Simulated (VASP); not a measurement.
# TiO2 (P4_2/mnm) in VASP: further runs, part 2 of 2

VASP 6.6.1.

**3. Relaxation of cell and atoms, PBEsol**

This run uses another cell than the first one, of 10.39 Å³/atom.

File INCAR:

```
SYSTEM = TiO2
PREC = Accurate ; ENCUT = 600
EDIFF = 1E-6 ; ISMEAR = 0
SIGMA = 0.02 ; LREAL = .False.
LASPH = .True. ; NELM = 100
ALGO = Normal ; ISIF = 3
LWAVE = .False. ; LCHARG = .False.
GGA = PS ; IBRION = 2
NSW = 100 ; EDIFFG = -0.005
```

File KPOINTS:

```
Automatic mesh
0
Gamma
  6 6 10
  0 0 0
```

File POSCAR:

```
TiO2
1.0
    4.5263096700      0.0000000000      0.0000000000
    0.0000000000      4.5263096700      0.0000000000
    0.0000000000      0.0000000000      3.0441295400
Ti O
2 4
Direct
    0.0000000000      0.0000000000      0.0000000000
    0.5000000000      0.5000000000      0.5000000000
    0.3071000000      0.3071000000      0.0000000000
    0.1929000000      0.8071000000      0.5000000000
    0.6929000000      0.6929000000      0.0000000000
    0.8071000000      0.1929000000      0.5000000000
```

Potentials or basis: VASP PAW PBE potentials, release 64 (Ti_sv, O).

Run with:

```sh
cat potpaw_PBE.64/Ti_sv/POTCAR potpaw_PBE.64/O/POTCAR > POTCAR
mpirun -np 1 vasp_std > vasp.out
```

OUTCAR:

```text
SYSTEM = TiO2
   PREC = Accurate
   ENCUT = 600
   EDIFF = 1E-6
   ISMEAR = 0
   LREAL = .False.
   LASPH = .True.
   NELM = 100
   ISIF = 3
   GGA = PS
   IBRION = 2
   NSW = 100
   EDIFFG = -0.005

 ion  position               nearest neighbor table
   1  0.000  0.000  0.000-   4 1.96   6 1.96   4 1.96   6 1.96   5 1.97   3 1.97
   2  0.500  0.500  0.500-   3 1.96   5 1.96   3 1.96   5 1.96   4 1.97   6 1.97
   3  0.307  0.307  0.000-   2 1.96   2 1.96   1 1.97
   4  0.193  0.807  0.500-   1 1.96   1 1.96   2 1.97
   5  0.693  0.693  0.000-   2 1.96   2 1.96   1 1.97
   6  0.807  0.193  0.500-   1 1.96   1 1.96   2 1.97

  LATTYP: Found a simple tetragonal cell.
 ALAT       =     4.5263096700
 C/A-ratio  =     0.6725411565

  Lattice vectors:

 A1 = (   4.5263096700,   0.0000000000,   0.0000000000)
[... 395 lines left out ...]
  ---------------------------------------------------
  free energy    TOTEN  =       -56.10809406 eV

  energy without entropy =      -56.10809406  energy(sigma->0) =      -56.10809406

 E-fermi :   4.9297     XC(G=0): -11.7359

 val. band max:        4.7900633839   @ k =   0.0000   0.0000   0.0000
 cond. band min:       6.6241296140   @ k =   0.0000   0.0000   0.0000
 fundamental gap:      1.8340662301
 Fermi energy:         4.9296643320

 k-point     1 :       0.0000    0.0000    0.0000
  band No.  band energies     occupation
      1     -51.8411      2.00000
      2     -51.8229      2.00000
      3     -28.2708      2.00000
      4     -28.2708      2.00000
      5     -28.0974      2.00000
      6     -28.0974      2.00000
[... 733 lines left out ...]
     27       7.9344      0.00000
     28       7.9344      0.00000

 [... further k-points ...]

------------------------ aborting loop because EDIFF is reached ----------------------------------------

  FORCE on cell =-STRESS in cart. coord.  units (eV):
  Direction    XX          YY          ZZ          XY          YZ          ZX
  --------------------------------------------------------------------------------------
  -------------------------------------------------------------------------------------
  Total        0.0189631      0.0189631      0.0149892      0.0000000      0.0000000      0.0000000
  in kB        0.4897869      0.4897869      0.3871457      0.0000000      0.0000000      0.0000000
  external PRESSURE =       0.4555732 kB  Pullay stress =       0.0000000 kB
[... 21 lines left out ...]
  FREE ENERGIE OF THE ION-ELECTRON SYSTEM (eV)
  ---------------------------------------------------
  free  energy   TOTEN  =       -56.1080940571 eV

  energy  without entropy=      -56.1080940571  energy(sigma->0) =      -56.10809406

 reached required accuracy - stopping structural energy minimisation
```

Run time: 13 min. Hardware: 1 thread of Intel Xeon 8259CL, shared host; peak memory 0.26 GiB.

What came out:

```yaml
Free_energy: -56.1081 eV
Relaxed_volume: 10.34 Å³/atom
Relaxed_cell: a = 4.592 Å, b = 4.592 Å, c = 2.941 Å, α = 90.00°, β = 90.00°, γ = 90.00°
Space_group_after_relaxing_to_0.1_Å: P4_2/mnm (No. 136)
Energy_gained_by_relaxing: 15.7 meV/atom
Ionic_steps: 11
Pressure_after_relaxing: 0.0 GPa
Largest_force_after_relaxing: 0.003 eV/Å
Band_gap_on_the_k_mesh: 1.83 eV
```

Forces in eV/Å, atoms in the order of the input:
```
Ti   0.000  0.000  0.000
Ti   0.000  0.000  0.000
O   -0.002 -0.002  0.000
O    0.002 -0.002  0.000
O    0.002  0.002  0.000
O   -0.002  0.002  0.000
```

The path:
```csv
step,energy change (eV),largest force (eV/Å),pressure (GPa),volume (Å³)
1,0.0000,0.3083,-2.37,62.37
2,-0.0772,0.1370,4.23,60.96
3,-0.0777,0.1469,3.72,61.06
4,-0.0845,0.2077,-2.41,62.66
5,-0.0935,0.0577,0.15,61.96
6,-0.0939,0.0112,0.02,62.04
7,-0.0939,0.0009,-0.02,62.07
8,-0.0939,0.0002,-0.06,62.06
9,-0.0939,0.0056,-0.04,62.05
10,-0.0939,0.0017,-0.06,62.06
11,-0.0939,0.0031,0.05,62.03
```

Final structure:
```cif
data_structure
_symmetry_space_group_name_H-M 'P 1'
_symmetry_Int_Tables_number 1
_cell_length_a 4.5925
_cell_length_b 4.5925
_cell_length_c 2.9412
_cell_angle_alpha 90.000
_cell_angle_beta 90.000
_cell_angle_gamma 90.000
_cell_volume 62.03
loop_
_atom_site_label
_atom_site_type_symbol
_atom_site_fract_x
_atom_site_fract_y
_atom_site_fract_z
_atom_site_occupancy
Ti1 Ti 0.00000 0.00000 0.00000 1
Ti2 Ti 0.50000 0.50000 0.50000 1
O1 O 0.30435 0.30435 0.00000 1
O2 O 0.19565 0.80435 0.50000 1
O3 O 0.69565 0.69565 0.00000 1
O4 O 0.80435 0.19565 0.50000 1
```

Levels at points of the mesh, in eV from the valence-band top:
| k point | band 22 | band 23 | band 24 | band 25 | band 26 | band 27 |
| --- | --- | --- | --- | --- | --- | --- |
| (0.00, 0.00, 0.00) | -0.46 | -0.46 | 0.00 | 1.83 | 2.11 | 2.41 |
| (0.50, 0.00, 0.00) | -1.64 | -0.76 | -0.76 | 2.52 | 2.52 | 3.04 |
| (0.50, 0.50, 0.00) | -1.29 | -1.09 | -1.09 | 1.87 | 1.87 | 2.53 |
| (0.00, 0.00, 0.50) | -2.43 | -1.45 | -1.45 | 2.98 | 2.98 | 3.22 |
| (0.50, 0.00, 0.50) | -2.08 | -1.06 | -1.06 | 1.88 | 1.88 | 3.25 |
| (0.50, 0.50, 0.50) | -1.31 | -0.68 | -0.68 | 2.59 | 2.59 | 3.21 |

Caveat: the PAW data sets were made with another functional, which shifts forces and pressure a little. A k mesh can miss the band edges.
